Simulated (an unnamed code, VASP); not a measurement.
## Two plane-wave programs on BaTiO3

```
Ba Ti O
1.0
     4.02941    0.00000    0.00000
     0.00000    4.02941    0.00000
     0.00000    0.00000    4.02941
Ba Ti O
1 1 3
Direct
  0.50000 0.50000 0.50000
  0.00000 0.00000 0.00000
  0.50000 0.00000 0.00000
  0.00000 0.50000 0.00000
  0.00000 0.00000 0.50000
```

Alike in both runs: task single point; functional PBE; k mesh 6 × 6 × 6; no spin polarisation.

```csv
,VASP,unnamed code
version,VASP 6.6.1,unnamed code
potentials or method,"VASP PAW PBE potentials, release 64 (Ba_sv, Ti_sv, O_h)",PAW plane waves
plane-wave cutoff (eV),1340,420
occupations,"fermi-dirac, width 0.1 eV",fermi-dirac
valence electrons in the cell,40,40
```

|  | VASP | unnamed code | unnamed code less VASP |
| --- | --- | --- | --- |
| pressure (GPa) | 0.3 | -1.2 | -1.50 |

Spin-orbit coupling is off throughout.
